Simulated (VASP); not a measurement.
# Sn in VASP: further runs

The runs below take Sn through single point, with PBE, r2SCAN.

All numbers are computed with VASP 6.6.1; they aren't measurements. Logs are shortened: lines on timing, memory, paths and dates and some standing lists are left out, and cuts for length are marked.

### 1 The cell of the first run

It takes space group Fd-3m (No. 227, cubic). Conventional cell: a = 6.510 Å, b = 6.510 Å, c = 6.510 Å, α = 90.00°, β = 90.00°, γ = 90.00°. Within 3.7 Å of Sn (site symmetry -43m) lie 4 Sn at 2.82 Å.

This isn't the form of Sn at room conditions, which is tetragonal (white tin).

### 2 Single point, PBE (strain -0.9%)

INCAR reads:

```
PREC = Accurate ; ENCUT = 520
EDIFF = 1E-6 ; ISMEAR = -1
SIGMA = 0.02 ; LREAL = F
LASPH = T ; NELM = 60
ALGO = Normal ; ISIF = 2
LWAVE = F ; LCHARG = F
GGA = PE ; NBANDS = 21
```

KPOINTS reads:

```
regular mesh
0
Gamma
  6 6 6
```

POSCAR reads:

```
Sn
1.0
    0.0000000000      3.2552280872      3.2552280872
    3.2552280872      0.0000000000      3.2552280872
    3.2552280872      3.2552280872      0.0000000000
Sn
2
Direct
    0.0000000000      0.0000000000      0.0000000000
    0.2500000000      0.2500000000      0.2500000000
```

Potentials or basis: VASP PAW PBE potentials, release 64 (Sn_d).

On the command line:

```bash
$ cat potpaw_PBE.64/Sn_d/POTCAR > POTCAR
$ mpirun -np 1 vasp_std > vasp.out
```

OUTCAR:

```text
PREC = Accurate
   ENCUT = 520
   EDIFF = 1E-6
   ISMEAR = -1
   LREAL = F
   LASPH = T
   NELM = 60
   ISIF = 2
   GGA = PE

 ion  position               nearest neighbor table
   1  0.000  0.000  0.000-   2 2.82   2 2.82   2 2.82   2 2.82
   2  0.250  0.250  0.250-   1 2.82   1 2.82   1 2.82   1 2.82

  LATTYP: Found a face centered cubic cell.
 ALAT       =     6.5104561744

  Lattice vectors:

 A1 = (   0.0000000000,   3.2552280872,   3.2552280872)
 A2 = (   3.2552280872,   0.0000000000,   3.2552280872)
 A3 = (   3.2552280872,   3.2552280872,   0.0000000000)

Analysis of symmetry for initial positions (statically):
=====================================================================
 Subroutine PRICEL returns:
 Original cell was already a primitive cell.

 Routine SETGRP: Setting up the symmetry group for a
 face centered cubic supercell.

 Subroutine GETGRP returns: Found 48 space group operations
 (whereof 24 operations were pure point group operations)
 out of a pool of 48 trial point group operations.

The static configuration has the point symmetry T_d .
 The point group associated with its full space group is O_h .

Analysis of symmetry for dynamics (positions and initial velocities):
=====================================================================
 Subroutine PRICEL returns:
 Original cell was already a primitive cell.

 Routine SETGRP: Setting up the symmetry group for a
 face centered cubic supercell.

 Subroutine GETGRP returns: Found 48 space group operations
 (whereof 24 operations were pure point group operations)
 out of a pool of 48 trial point group operations.

The dynamic configuration has the point symmetry T_d .
 The point group associated with its full space group is O_h .

 Subroutine INISYM returns: Found 48 space group operations
 (whereof 24 operations are pure point group operations),
 and found     1 'primitive' translations

----------------------------------------------------------------------------------------

                                     Primitive cell

  volume of cell :      68.9881

  direct lattice vectors                    reciprocal lattice vectors
     0.000000000  3.255228087  3.255228087    -0.153599068  0.153599068  0.153599068
     3.255228087  0.000000000  3.255228087     0.153599068 -0.153599068  0.153599068
     3.255228087  3.255228087  0.000000000     0.153599068  0.153599068 -0.153599068

  length of vectors
     4.603587710  4.603587710  4.603587710     0.266041390  0.266041390  0.266041390

  position of ions in fractional coordinates (direct lattice)
     0.000000000  0.000000000  0.000000000
     0.250000000  0.250000000  0.250000000

  ion indices of the primitive-cell ions
   primitive index   ion index
                 1           1
                 2           2

----------------------------------------------------------------------------------------

 KPOINTS: regular mesh

Automatic generation of k-mesh.
 Grid dimensions read from file:
 generate k-points for:    6    6    6

 Generating k-lattice:

  Cartesian coordinates                     Fractional coordinates (reciprocal lattice)
    -0.025599845  0.025599845  0.025599845     0.166666667  0.000000000  0.000000000
     0.025599845 -0.025599845  0.025599845     0.000000000  0.166666667  0.000000000
     0.025599845  0.025599845 -0.025599845     0.000000000  0.000000000  0.166666667

  Length of vectors
     0.044340232  0.044340232  0.044340232

  Shift w.r.t. Gamma in fractional coordinates (k-lattice)
     0.000000000  0.000000000  0.000000000

 Subroutine IBZKPT returns following result:
 ===========================================

 Found     16 irreducible k-points:

 Following reciprocal coordinates:
            Coordinates               Weight
  0.000000  0.000000  0.000000      1.000000
  0.166667  0.000000  0.000000      8.000000
  0.333333  0.000000  0.000000      8.000000
  0.500000  0.000000  0.000000      4.000000
  0.166667  0.166667  0.000000      6.000000
  0.333333  0.166667  0.000000     24.000000
[... 8 lines left out ...]
 -0.333333  0.333333  0.166667     24.000000
 -0.333333  0.500000  0.166667     12.000000
   k-points           NKPTS =     16   k-points in BZ     NKDIM =     16   number of bands    NBANDS=     21
   number of dos      NEDOS =    301   number of ions     NIONS =      2
   total plane-waves  NPLWV =  46656
   dimension x,y,z NGX =    36 NGY =   36 NGZ =   36
   dimension x,y,z NGXF=    72 NGYF=   72 NGZF=   72
   ions per type =               2
   NGX,Y,Z   is equivalent  to a cutoff of  13.00, 13.00, 13.00 a.u.
   NGXF,Y,Z  is equivalent  to a cutoff of  26.00, 26.00, 26.00 a.u.
 SYSTEM =  unknown system
   PREC   = accura    normal or accurate (medium, high low for compatibility)
   ISTART =      0    job   : 0-new  1-cont  2-samecut
   ICHARG =      2    charge: 1-file 2-atom 10-const
   ISPIN  =      1    spin polarized calculation?
   LNONCOLLINEAR =      F non collinear calculations
   LSORBIT =      F    spin-orbit coupling
   LASPH  =      T    aspherical Exc in radial PAW
   ENCUT  =  520.0 eV  38.22 Ry    6.18 a.u.   8.56  8.56  8.56*2*pi/ulx,y,z
   NELM   =     60;   NELMIN=  2; NELMDL= -5     # of ELM steps
   EDIFF  = 0.1E-05   stopping-criterion for ELM
   LREAL  =      F    real-space projection
   EDIFFG = 0.1E-04   stopping-criterion for IOM
   NSW    =      0    number of steps for IOM
   IBRION =     -1    ionic relax: 0-MD 1-quasi-New 2-CG
   NFREE  =      0    steps in history (QN), initial steepest desc. (CG)
   ISIF   =      2    stress and relaxation
   ISYM   =      2    0-nonsym 1-usesym 2-fastsym
   POTIM  = 0.5000    time-step for ionic-motion
   TEBEG  =    0.0;   TEEND  =   0.0 temperature during run
   PSTRESS=    0.0 pullay stress
   NELECT =      28.0000    total number of electrons
   NUPDOWN=      -1.0000    fix difference up-down
   EMIN   =  10.00;   EMAX   =-10.00  energy-range for DOS
   EFERMI =   0.00;   METHOD = LEGACY
   ISMEAR =    -1;   SIGMA  =   0.02  broadening in eV -4-tet -1-fermi 0-gaus
   EFERMI_NEDOS =   21; number of points for ismear=-14 and -15
   IALGO  =     38    algorithm
   IMIX   =      4    mixing-type and parameters
     AMIX     =   0.40;   BMIX     =  1.00
     AMIX_MAG =   1.60;   BMIX_MAG =  1.00
[... 49 lines left out ...]
      2     -16.1320      2.00000
      3     -16.1099      2.00000
      4     -16.0352      2.00000
      5     -16.0352      2.00000
      6     -15.7865      2.00000
[... 13 lines left out ...]
     20      12.4458      0.00000
     21      12.4458      0.00000

 k-point     3 :       0.3333    0.0000    0.0000
  band No.  band energies     occupation
      1     -16.1472      2.00000
      2     -16.1472      2.00000
      3     -16.0968      2.00000
      4     -16.0077      2.00000
      5     -16.0077      2.00000
      6     -15.8094      2.00000
[... 13 lines left out ...]
     20      12.8596      0.00000
     21      12.8596      0.00000

 k-point     4 :       0.5000    0.0000    0.0000
  band No.  band energies     occupation
      1     -16.1515      2.00000
      2     -16.1515      2.00000
      3     -16.0899      2.00000
      4     -15.9990      2.00000
      5     -15.9990      2.00000
      6     -15.8157      2.00000
[... 13 lines left out ...]
     20      14.3072      0.00000
     21      14.3610      0.00000

 k-point     5 :       0.1667    0.1667    0.0000
  band No.  band energies     occupation
      1     -16.1303      2.00000
      2     -16.1303      2.00000
      3     -16.1246      2.00000
      4     -16.0369      2.00000
      5     -16.0087      2.00000
      6     -15.8318      2.00000
[... 13 lines left out ...]
     20      12.1305      0.00000
     21      13.7880      0.00000

 k-point     6 :       0.3333    0.1667    0.0000
  band No.  band energies     occupation
      1     -16.1572      2.00000
      2     -16.1454      2.00000
      3     -16.0981      2.00000
      4     -16.0086      2.00000
      5     -15.9732      2.00000
      6     -15.8682      2.00000
[... 13 lines left out ...]
     20      13.2237      0.00000
     21      13.8585      0.00000

 k-point     7 :       0.5000    0.1667    0.0000
  band No.  band energies     occupation
      1     -16.1737      2.00000
      2     -16.1566      2.00000
      3     -16.0649      2.00000
      4     -15.9816      2.00000
      5     -15.9704      2.00000
      6     -15.8635      2.00000
[... 13 lines left out ...]
     20      14.2149      0.00000
     21      14.4192      0.00000

 k-point     8 :      -0.3333    0.1667    0.0000
  band No.  band energies     occupation
      1     -16.1695      2.00000
      2     -16.1597      2.00000
      3     -16.0611      2.00000
      4     -15.9973      2.00000
      5     -15.9719      2.00000
      6     -15.8463      2.00000
[... 13 lines left out ...]
     20      12.8393      0.00000
     21      14.2262      0.00000

 k-point     9 :      -0.1667    0.1667    0.0000
  band No.  band energies     occupation
      1     -16.1505      2.00000
      2     -16.1466      2.00000
      3     -16.0923      2.00000
      4     -16.0217      2.00000
      5     -15.9985      2.00000
      6     -15.8259      2.00000
[... 13 lines left out ...]
     20      12.9004      0.00000
     21      13.0571      0.00000

 k-point    10 :       0.3333    0.3333    0.0000
  band No.  band energies     occupation
      1     -16.1551      2.00000
      2     -16.1551      2.00000
      3     -16.1019      2.00000
      4     -15.9793      2.00000
      5     -15.9357      2.00000
      6     -15.9168      2.00000
[... 13 lines left out ...]
     20      14.7164      0.00000
     21      14.8962      0.00000

 k-point    11 :       0.5000    0.3333    0.0000
  band No.  band energies     occupation
      1     -16.1778      2.00000
      2     -16.1637      2.00000
      3     -16.0549      2.00000
      4     -15.9635      2.00000
      5     -15.9431      2.00000
      6     -15.8883      2.00000
[... 13 lines left out ...]
     20      14.8657      0.00000
     21      15.1558      0.00000

 k-point    12 :      -0.3333    0.3333    0.0000
  band No.  band energies     occupation
      1     -16.1889      2.00000
      2     -16.1664      2.00000
      3     -16.0341      2.00000
      4     -15.9371      2.00000
      5     -15.9295      2.00000
      6     -15.9085      2.00000
[... 13 lines left out ...]
     20      12.8977      0.00000
     21      16.1797      0.00000

 k-point    13 :       0.5000    0.5000    0.0000
  band No.  band energies     occupation
      1     -16.1663      2.00000
      2     -16.1663      2.00000
      3     -16.0344      2.00000
      4     -16.0344      2.00000
      5     -15.9016      2.00000
      6     -15.9016      2.00000
[... 13 lines left out ...]
     20      14.7937      0.00000
     21      15.9305      0.00000

 k-point    14 :       0.5000    0.3333    0.1667
  band No.  band energies     occupation
      1     -16.1722      2.00000
      2     -16.1667      2.00000
      3     -16.0579      2.00000
      4     -15.9797      2.00000
      5     -15.9342      2.00000
      6     -15.9071      2.00000
[... 13 lines left out ...]
     20      13.5866      0.00000
     21      15.3018      0.00000

 k-point    15 :      -0.3333    0.3333    0.1667
  band No.  band energies     occupation
      1     -16.1856      2.00000
      2     -16.1714      2.00000
      3     -16.0261      2.00000
      4     -15.9539      2.00000
      5     -15.9249      2.00000
      6     -15.9119      2.00000
[... 13 lines left out ...]
     20      14.8544      0.00000
     21      15.2242      0.00000

 k-point    16 :      -0.3333    0.5000    0.1667
  band No.  band energies     occupation
      1     -16.1796      2.00000
      2     -16.1796      2.00000
      3     -15.9955      2.00000
      4     -15.9955      2.00000
      5     -15.9056      2.00000
      6     -15.9056      2.00000
[... 13 lines left out ...]
     20      14.5515      0.00000
     21      15.7423      0.00000

------------------------ aborting loop because EDIFF is reached ----------------------------------------

  FORCE on cell =-STRESS in cart. coord.  units (eV):
  Direction    XX          YY          ZZ          XY          YZ          ZX
  --------------------------------------------------------------------------------------
  -------------------------------------------------------------------------------------
  Total        1.1996279      1.1996279      1.1996279      0.0000000      0.0000000     -0.0000000
  in kB       27.8601127     27.8601127     27.8601127      0.0000000      0.0000000     -0.0000000
  external PRESSURE =      27.8601127 kB  Pullay stress =       0.0000000 kB

 VOLUME and BASIS-vectors are now :
 -----------------------------------------------------------------------------
  energy-cutoff  :      520.00
  volume of cell :       68.99
      direct lattice vectors                 reciprocal lattice vectors
     0.000000000  3.255228087  3.255228087    -0.153599068  0.153599068  0.153599068
     3.255228087  0.000000000  3.255228087     0.153599068 -0.153599068  0.153599068
     3.255228087  3.255228087  0.000000000     0.153599068  0.153599068 -0.153599068

 POSITION                                       TOTAL-FORCE (eV/Angst)
 -----------------------------------------------------------------------------------
      0.00000      0.00000      0.00000        -0.000000     -0.000000     -0.000000
      1.62761      1.62761      1.62761         0.000000      0.000000      0.000000
 -----------------------------------------------------------------------------------
    total drift:                                0.000000      0.000000      0.000000

  FREE ENERGIE OF THE ION-ELECTRON SYSTEM (eV)
  ---------------------------------------------------
  free  energy   TOTEN  =        -7.6209611246 eV

  energy  without entropy=       -7.6204313434  energy(sigma->0) =       -7.62069623
```

It took 22 s on 1 thread of Intel Xeon Platinum 8259CL at 2.50GHz (Skylake/Cascade Lake), shared host; peak memory 0.2 GiB.

What came out:

| Item | Value |
| --- | --- |
| Free energy | -7.6210 eV |
| Pressure | 2.8 GPa |
| Band gap on the k mesh | zero (bands 14 and 15 overlap by 0.11 eV) |

Levels at points of the mesh, in eV from the Fermi level:
```csv
k point,band 11,band 12,band 13,band 14,band 15,band 16,band 17,band 18
"(0.00, 0.00, 0.00)",-10.51,-0.68,0.11,0.11,0.11,2.18,2.18,2.18
"(0.50, 0.00, 0.00)",-8.91,-6.23,-1.08,-1.08,0.00,3.25,3.25,5.68
"(0.50, 0.50, 0.00)",-7.45,-7.45,-2.40,-2.40,0.86,0.86,7.69,7.69
```

Caveat: the cell differs from its parent crystal (strain -0.9%); spin-orbit coupling is left out, which moves the levels of the heavy elements.

### 3 Single point, r2SCAN (strain -0.9%)

POSCAR is that of step 2.

INCAR.step1 reads:

```
SYSTEM = Sn
ALGO     = Normal         ! electronic algorithm
EDIFF    = 1E-4           ! SCF threshold, eV
ENCUT    = 520            ! plane-wave cutoff, eV
GGA      = PE             ! functional
ISMEAR   = -1             ! smearing method
LASPH    = .TRUE.         ! aspherical terms in the spheres
LCHARG   = .FALSE.        ! write CHGCAR
LREAL    = .FALSE.        ! projectors in reciprocal space
LWAVE    = .TRUE.         ! write WAVECAR
NBANDS   = 21             ! bands
NELM     = 80             ! most SCF steps
PREC     = Accurate       ! precision mode
SIGMA    = 0.02           ! smearing width, eV
```

INCAR.step2 reads:

```
SYSTEM = Sn
ALGO     = Normal         ! electronic algorithm
EDIFF    = 1E-6           ! SCF threshold, eV
ENCUT    = 520            ! plane-wave cutoff, eV
ISIF     = 2              ! what is computed and relaxed
ISMEAR   = -1             ! smearing method
ISTART   = 1            
LASPH    = .TRUE.         ! aspherical terms in the spheres
LCHARG   = .TRUE.         ! write CHGCAR
LELF     = .TRUE.         ! ELF
LMIXTAU  = .TRUE.       
LREAL    = .FALSE.        ! projectors in reciprocal space
LVHAR    = .TRUE.       
LWAVE    = .FALSE.        ! write WAVECAR
METAGGA  = R2SCAN         ! meta-GGA
NBANDS   = 21             ! bands
NELM     = 80             ! most SCF steps
PREC     = Accurate       ! precision mode
SIGMA    = 0.02           ! smearing width, eV
```

KPOINTS reads:

```
k-points
0
G
  6 6 6
  0 0 0
```

Potentials or basis: VASP PAW PBE potentials, release 64 (Sn_d).

On the command line:

```bash
$ cat potpaw_PBE.64/Sn_d/POTCAR > POTCAR
$ cp INCAR.step1 INCAR
$ mpirun -np 1 vasp_std > vasp.out
$ cp INCAR.step2 INCAR
$ mpirun -np 1 vasp_std > vasp.out
```

Run time: 68 s. Hardware: 1 thread of Intel Xeon Platinum 8259CL at 2.50GHz (Skylake/Cascade Lake), shared host; peak memory 0.21 GiB.

It converged, with:

| Property | Result |
| --- | --- |
| Free energy | -49.4558 eV |
| Pressure | 1.2 GPa |
| Band gap on the k mesh | zero (filled and empty bands touch) |

Levels at points of the mesh, in eV from the Fermi level:
```csv
k point,band 10,band 11,band 12,band 13,band 14,band 15,band 16,band 17,band 18,band 19
"(0.00, 0.00, 0.00)",-22.00,-11.08,-0.45,-0.01,-0.01,-0.01,2.20,2.20,2.20,5.37
"(0.50, 0.00, 0.00)",-21.96,-9.38,-6.57,-1.27,-1.27,0.10,3.34,3.34,5.93,8.86
"(0.50, 0.50, 0.00)",-21.94,-7.84,-7.84,-2.66,-2.66,0.91,0.91,8.08,8.08,9.76
```

Caveat: the cell differs from its parent crystal (strain -0.9%); the PAW data sets were made with another functional, which shifts forces and pressure a little; spin-orbit coupling is left out, which moves the levels of the heavy elements.

### 4 Single point, PBE (biaxial xy strain -3.1%)

INCAR reads:

```
PREC = Accurate
ENCUT = 520
EDIFF = 1E-6
ISMEAR = -1
SIGMA = 0.02
LREAL = F
LASPH = T
NELM = 80
ALGO = Normal
ISIF = 2
LWAVE = F
LCHARG = T
GGA = PE
LELF = T
LVHAR = T
NBANDS = 21
```

KPOINTS reads:

```
regular mesh
0
Gamma
  6 6 6
```

POSCAR reads:

```
Sn
1.0
    0.0000000000      3.1813277421      3.2844597792
    3.1813277421      0.0000000000      3.2844597792
    3.1813277421      3.1813277421      0.0000000000
Sn
2
Direct
    0.0000000000      0.0000000000      0.0000000000
    0.2500000000      0.2500000000      0.2500000000
```

On the command line:

```bash
$ cat potpaw_PBE.64/Sn_d/POTCAR > POTCAR
$ mpirun -np 1 vasp_std > vasp.out
```

Run time: 33 s. Hardware: 1 thread of Intel Xeon Platinum 8259CL at 2.50GHz (Skylake/Cascade Lake), shared host; peak memory 0.21 GiB.

Results (log left out):

| Property | Result |
| --- | --- |
| Free energy | -7.5579 eV |
| Pressure | 4.7 GPa |
| Band gap on the k mesh | zero (bands 14 and 15 overlap by 0.13 eV) |

Stress tensor (GPa, compression positive):
```
5.02 0.00 0.00
0.00 5.02 0.00
0.00 0.00 4.10
```

Levels at points of the mesh, in eV from the Fermi level:
| k point | band 10 | band 11 | band 12 | band 13 | band 14 | band 15 | band 16 | band 17 | band 18 | band 19 |
| --- | --- | --- | --- | --- | --- | --- | --- | --- | --- | --- |
| (0.00, 0.00, 0.00) | -21.34 | -10.80 | -0.46 | -0.08 | 0.15 | 0.15 | 2.11 | 2.11 | 2.24 | 5.03 |
| (0.50, 0.00, 0.00) | -21.29 | -9.12 | -6.41 | -1.29 | -1.05 | 0.02 | 3.17 | 3.30 | 5.62 | 8.55 |
| (0.50, 0.50, 0.00) | -21.26 | -7.70 | -7.70 | -2.44 | -2.44 | 0.92 | 0.92 | 7.86 | 7.86 | 9.43 |
| (0.50, 0.00, 0.50) | -21.28 | -7.58 | -7.58 | -2.62 | -2.62 | 0.71 | 0.71 | 7.85 | 7.85 | 9.45 |

Caveat: the cell differs from its parent crystal (biaxial xy strain -3.1%); the cell stands under pressure; spin-orbit coupling is left out, which moves the levels of the heavy elements.

### 5 The runs side by side

| level | cell | gap on the mesh (eV) | pressure (GPa) |
| --- | --- | --- | --- |
| PBE | a = 4.604 Å, angles 60.0°, 2 atoms | none | 2.8 |
| r2SCAN | a = 4.604 Å, angles 60.0°, 2 atoms | none | 1.2 |
| PBE | a = 4.573, b = 4.573, c = 4.499 Å, angles 60.5, 60.5, 58.9°, 2 atoms | none | 4.7 |

Alike in all rows: task single point; potentials or basis VASP PAW PBE potentials, release 64 (Sn_d); no spin polarisation; k mesh 6 × 6 × 6; cutoff (eV) 520; smearing fermi-dirac 0.02 eV.

Caveats: spin-orbit coupling is left out, which moves the levels of the heavy elements; the PAW data sets were made with another functional, which shifts forces and pressure a little (at least some runs); the cell stands under pressure (at least some runs).

Absolute energies hang on the potentials; compare differences alone.
